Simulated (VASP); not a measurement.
# Cs3BPb4Br12 (a cell with a defect) in VASP: single point with PBEsol

Aim: the single point of Cs3BPb4Br12 (a cell with a defect) with PBEsol.

Everything below comes from runs of VASP 6.6.1. Logs are shortened: lines on timing, memory, paths and dates and some standing lists are left out, and cuts for length are marked.

### 1 The cell of the first run

The cell holds a defect, 40 atoms: a = 11.763 Å, b = 11.763 Å, c = 11.763 Å, α = 90.00°, β = 90.00°, γ = 90.00°.

### 2 Single point, PBEsol

Contents of INCAR:

```
ALGO = Normal ; EDIFF = 1E-7
ENCUT = 520 ; GGA = PS
ISIF = 2 ; ISMEAR = -1
ISYM = 0 ; LASPH = True
LCHARG = False ; LREAL = Auto
LWAVE = False ; NBANDS = 196
NELM = 100 ; PREC = Accurate
SIGMA = 0.05
```

Contents of KPOINTS:

```
Automatic mesh
0
Gamma
  1 1 1
  0.25 0.25 0.25
```

Contents of POSCAR:

```
Cs3BPb4Br12
1.0
   11.7633300000      0.0000000000      0.0000000000
    0.0000000000     11.7633300000      0.0000000000
    0.0000000000      0.0000000000     11.7633300000
B Cs Pb Br
2 6 8 24
Direct
    0.0736480000      0.8779520000      0.0864730000
    0.5782460000      0.6234380000      0.5789380000
    0.0088040000      0.0539650000      0.5003350000
    0.0367530000      0.4663860000      0.0004450000
    0.9454920000      0.5052870000      0.4941200000
    0.4472700000      0.9946400000      0.9954070000
    0.5338810000      0.0344040000      0.5026830000
    0.5149940000      0.4532810000      0.0004290000
    0.2549480000      0.2420830000      0.2427180000
    0.2579360000      0.2470270000      0.7423280000
    0.2561830000      0.7303890000      0.2690870000
    0.2364300000      0.7392030000      0.7441820000
    0.7578690000      0.2512420000      0.2406760000
    0.7548350000      0.2602580000      0.7432010000
    0.7334700000      0.7584080000      0.2444740000
    0.7579110000      0.7683230000      0.7693620000
    0.2409660000      0.2284880000      0.9912510000
    0.2768440000      0.2212020000      0.4895410000
    0.2326560000      0.7672890000      0.0118770000
    0.1733050000      0.7277540000      0.5047390000
    0.7783770000      0.2830100000      0.9896660000
    0.7474410000      0.2623060000      0.4912840000
    0.6696390000      0.7617600000      0.0026630000
    0.7369580000      0.7376150000      0.5103670000
    0.0075100000      0.2881440000      0.2737460000
    0.0061330000      0.2937470000      0.7166510000
    0.0029240000      0.7285520000      0.2041460000
    0.9933160000      0.6869640000      0.7738570000
    0.5059890000      0.2082110000      0.2146490000
    0.5075910000      0.2145630000      0.7766930000
    0.4920040000      0.8140780000      0.2739150000
    0.5044990000      0.7669020000      0.6977370000
    0.1862650000      0.9737340000      0.2318900000
    0.2466430000      0.9922400000      0.7296690000
    0.2819010000      0.4857660000      0.2095190000
    0.2818570000      0.4971910000      0.7911730000
    0.7810410000      0.0013880000      0.2858590000
    0.7784340000      0.0140530000      0.7160270000
    0.7411570000      0.5064910000      0.2361000000
    0.6906660000      0.5246110000      0.7261250000
```

Potentials or basis: VASP PAW PBE potentials, release 64 (B, Cs_sv, Pb_d, Br).

Run with:

```
cat potpaw_PBE.64/B/POTCAR potpaw_PBE.64/Cs_sv/POTCAR potpaw_PBE.64/Pb_d/POTCAR potpaw_PBE.64/Br/POTCAR > POTCAR
mpirun -np 1 vasp_std > vasp.out
```

OUTCAR:

```text
EDIFF = 1E-7
   ENCUT = 520
   GGA = PS
   ISIF = 2
   ISMEAR = -1
   ISYM = 0
   LASPH = True
   LREAL = Auto
   NELM = 100
   PREC = Accurate

 ion  position               nearest neighbor table
   1  0.074  0.878  0.086-  27 2.39  33 2.44  19 2.44
   2  0.578  0.623  0.579-  32 2.36  24 2.44  40 2.47
   3  0.009  0.054  0.500-
   4  0.037  0.466  0.000-
   5  0.945  0.505  0.494-
   6  0.447  0.995  0.995-
   7  0.534  0.034  0.503-
   8  0.515  0.453  0.000-
   9  0.255  0.242  0.243-  35 2.91  18 2.93  17 2.97  25 2.98  29 3.00  33 3.26
  10  0.258  0.247  0.742-  17 2.94  30 2.99  18 3.00  34 3.00  36 3.01  26 3.03
  11  0.256  0.730  0.269-  20 2.94  31 2.94  35 2.98  33 3.01  19 3.07  27 3.08
  12  0.236  0.739  0.744-  20 2.92  28 2.95  36 2.95  34 2.98  19 3.17  32 3.22
  13  0.758  0.251  0.241-  22 2.95  21 2.99  25 2.99  37 3.00  39 3.01  29 3.02
  14  0.755  0.260  0.743-  21 2.92  38 2.93  22 2.96  30 2.98  26 3.00  40 3.21
  15  0.733  0.758  0.244-  31 2.94  23 2.94  37 2.95  39 2.97  24 3.14  27 3.22
  16  0.758  0.768  0.769-  28 2.93  23 2.94  38 2.97  40 3.02  24 3.08  32 3.10
  17  0.241  0.228  0.991-  10 2.94   9 2.97
[... 9 lines left out ...]
  27  0.003  0.729  0.204-   1 2.39  11 3.08  15 3.22
  28  0.993  0.687  0.774-  16 2.93  12 2.95
  29  0.506  0.208  0.215-   9 3.00  13 3.02
  30  0.508  0.215  0.777-  14 2.98  10 2.99
  31  0.492  0.814  0.274-  15 2.94  11 2.94
  32  0.504  0.767  0.698-   2 2.36  16 3.10  12 3.22
  33  0.186  0.974  0.232-   1 2.44  11 3.01   9 3.26
  34  0.247  0.992  0.730-  12 2.98  10 3.00
  35  0.282  0.486  0.210-   9 2.91  11 2.98
  36  0.282  0.497  0.791-  12 2.95  10 3.01
  37  0.781  0.001  0.286-  15 2.95  13 3.00
  38  0.778  0.014  0.716-  14 2.93  16 2.97
  39  0.741  0.506  0.236-  15 2.97  13 3.01
  40  0.691  0.525  0.726-   2 2.47  16 3.02  14 3.21

IMPORTANT INFORMATION: All symmetrisations will be switched off!
NOSYMM: (Re-)initialisation of all symmetry stuff for point group C_1.

----------------------------------------------------------------------------------------

                                     Primitive cell

  volume of cell :    1627.7618

  direct lattice vectors                    reciprocal lattice vectors
    11.763330000  0.000000000  0.000000000     0.085009942  0.000000000  0.000000000
     0.000000000 11.763330000  0.000000000     0.000000000  0.085009942  0.000000000
     0.000000000  0.000000000 11.763330000     0.000000000  0.000000000  0.085009942

  length of vectors
    11.763330000 11.763330000 11.763330000     0.085009942  0.085009942  0.085009942

[... 141 lines left out ...]
   ISIF   =      2    stress and relaxation
   ISYM   =      0    0-nonsym 1-usesym 2-fastsym
   POTIM  = 0.5000    time-step for ionic-motion
   TEBEG  =    0.0;   TEEND  =   0.0 temperature during run
   PSTRESS=    0.0 pullay stress
   NELECT =     340.0000    total number of electrons
   NUPDOWN=      -1.0000    fix difference up-down
   EMIN   =  10.00;   EMAX   =-10.00  energy-range for DOS
   EFERMI =   0.00;   METHOD = LEGACY
   ISMEAR =    -1;   SIGMA  =   0.05  broadening in eV -4-tet -1-fermi 0-gaus
   EFERMI_NEDOS =   21; number of points for ismear=-14 and -15
   IALGO  =     38    algorithm
   IMIX   =      4    mixing-type and parameters
     AMIX     =   0.40;   BMIX     =  1.00
     AMIX_MAG =   1.60;   BMIX_MAG =  1.00
  volume/ion in A,a.u.               =      40.69       274.62
  Fermi-wavevector in a.u.,A,eV,Ry     =   0.971339  1.835565 12.837091  0.943500
  Thomas-Fermi vector in A             =   2.101548
   LORBIT       =      0    0 simple, 1 ext, 2 COOP (PROOUT), +10 PAW based schemes
   GGA     = PS    functional components
   LHFCALC =     F    Hartree Fock is set to
   AEXX    =    0.0000 exact exchange contribution
   IVDW    =     0    specifies the selected vdW correction
   LEPSILON=     F    determine dielectric tensor
   LRPA    =     F    only Hartree local field effects (RPA)
 non-spin polarized calculation
  energy-cutoff  :      520.00
  volume of cell :     1627.76
 maximum number of plane-waves:     43828
 NGX is ok and might be reduce to    90

 number of electron     340.0000003 magnetization

 Free energy of the ion-electron system (eV)
  ---------------------------------------------------
  ext. energy  EPLUGINS =         0.00000000
  ---------------------------------------------------
  free energy    TOTEN  =      -132.81127146 eV

  energy without entropy =     -132.81127143  energy(sigma->0) =     -132.81127145

 E-fermi :   1.5420     XC(G=0):  -7.5334

 val. band max:        0.5919134012   @ k =   0.2500   0.2500   0.2500
 cond. band min:       2.4450233218   @ k =  -0.2500   0.2500   0.2500
 fundamental gap:      1.8531099206
 Fermi energy:         1.5420444993

 k-point     1 :       0.2500    0.2500    0.2500
  band No.  band energies     occupation
      1     -20.3462      2.00000
      2     -20.3208      2.00000
      3     -20.2956      2.00000
      4     -20.2876      2.00000
      5     -20.2688      2.00000
      6     -20.2393      2.00000
[... 729 lines left out ...]
    181       3.3882      0.00000
    182       3.4303      0.00000
 [bands above 182 left out]

------------------------ aborting loop because EDIFF is reached ----------------------------------------

  FORCE on cell =-STRESS in cart. coord.  units (eV):
  Direction    XX          YY          ZZ          XY          YZ          ZX
  --------------------------------------------------------------------------------------
  -------------------------------------------------------------------------------------
  Total       -5.9061975     -5.3744475     -3.5017794     -0.0924102      0.0301620      0.1373919
  in kB       -5.8133665     -5.2899744     -3.4467400     -0.0909577      0.0296880      0.1352324
  external PRESSURE =      -4.8500269 kB  Pullay stress =       0.0000000 kB

 VOLUME and BASIS-vectors are now :
 -----------------------------------------------------------------------------
  energy-cutoff  :      520.00
  volume of cell :     1627.76
      direct lattice vectors                 reciprocal lattice vectors
    11.763330000  0.000000000  0.000000000     0.085009942  0.000000000  0.000000000
     0.000000000 11.763330000  0.000000000     0.000000000  0.085009942  0.000000000
     0.000000000  0.000000000 11.763330000     0.000000000  0.000000000  0.085009942

 POSITION                                       TOTAL-FORCE (eV/Angst)
 -----------------------------------------------------------------------------------
      0.86635     10.32764      1.01721        -0.002494      0.026104     -0.012516
      6.80210      7.33371      6.81024         0.001738     -0.038860     -0.016678
      0.10356      0.63481      5.88561         0.001261     -0.011078     -0.001557
      0.43234      5.48625      0.00523        -0.002477     -0.000076      0.001994
     11.12213      5.94386      5.81250         0.003643     -0.002987      0.006605
      5.26138     11.70028     11.70930         0.006658     -0.002253     -0.000483
[... 32 lines left out ...]
      8.71847      5.95802      2.77732        -0.007663     -0.017214     -0.000454
      8.12453      6.17117      8.54165        -0.008105      0.030791     -0.012736
 -----------------------------------------------------------------------------------
    total drift:                               -0.031451      0.008593      0.014540

  FREE ENERGIE OF THE ION-ELECTRON SYSTEM (eV)
  ---------------------------------------------------
  free  energy   TOTEN  =      -132.8112714620 eV

  energy  without entropy=     -132.8112714302  energy(sigma->0) =     -132.81127145
```

stdout:

```text
POSCAR found type information on POSCAR B CsPbBr
 POSCAR found :  4 types and      40 ions
 scaLAPACK will be used
 -----------------------------------------------------------------------------
|                                                                             |
|                                                                             |
|     You enforced a specific xc type in the INCAR file but a different       |
|     I HOPE YOU KNOW WHAT YOU ARE DOING!                                     |
|                                                                             |
 -----------------------------------------------------------------------------

 LDA part: xc-table for (Slater+PW92), standard interpolation
 POSCAR, INCAR and KPOINTS ok, starting setup
 FFT: planning ... GRIDC
 FFT: planning ... GRID_SOFT
 FFT: planning ... GRID
 WAVECAR not read
 entering main loop
```

Wall time 56 min (1 thread of AMD EPYC 7R13 (Zen 3), shared host); peak memory 1.8 GiB.

Results:

* Free energy: -132.8113 eV
* Pressure: -0.5 GPa
* Largest force: 0.042 eV/Å
* Band gap on the k mesh: 1.85 eV

Forces in eV/Å, atoms in the order of the input:
```
B   -0.002  0.026 -0.013
B    0.002 -0.039 -0.017
Cs   0.001 -0.011 -0.002
Cs  -0.002  0.000  0.002
Cs   0.004 -0.003  0.007
Cs   0.007 -0.002  0.000
Cs  -0.002 -0.002 -0.002
Cs  -0.004 -0.003 -0.007
Pb   0.004 -0.020 -0.003
Pb  -0.005 -0.008 -0.007
Pb  -0.001 -0.014 -0.016
Pb  -0.030  0.009  0.001
Pb  -0.006  0.026  0.006
Pb   0.017 -0.013  0.013
Pb   0.010  0.013 -0.023
Pb  -0.015  0.010 -0.023
Br   0.005  0.010  0.004
Br  -0.009 -0.005  0.007
Br  -0.009 -0.005  0.040
Br   0.001  0.009 -0.007
Br  -0.003 -0.005 -0.003
Br  -0.007  0.006 -0.006
Br  -0.004 -0.005  0.004
Br   0.002  0.015  0.031
Br   0.011 -0.003 -0.006
Br  -0.006  0.001 -0.005
Br   0.018  0.002 -0.002
Br   0.018 -0.009  0.015
Br   0.004  0.001  0.001
Br   0.005 -0.002 -0.010
Br   0.000  0.011  0.018
Br   0.020  0.013  0.014
Br  -0.008 -0.015 -0.009
Br  -0.004 -0.007  0.006
Br  -0.005  0.004  0.012
Br   0.003  0.012 -0.007
Br   0.000 -0.009 -0.010
Br   0.008 -0.001  0.009
Br  -0.008 -0.017  0.000
Br  -0.008  0.031 -0.013
```

Stress tensor (GPa, compression positive):
```
-0.58 -0.01  0.01
-0.01 -0.53  0.00
 0.01  0.00 -0.34
```

Caveat: the PAW data sets were made with another functional, which shifts forces and pressure a little; spin-orbit coupling is left out, which moves the levels of the heavy elements.
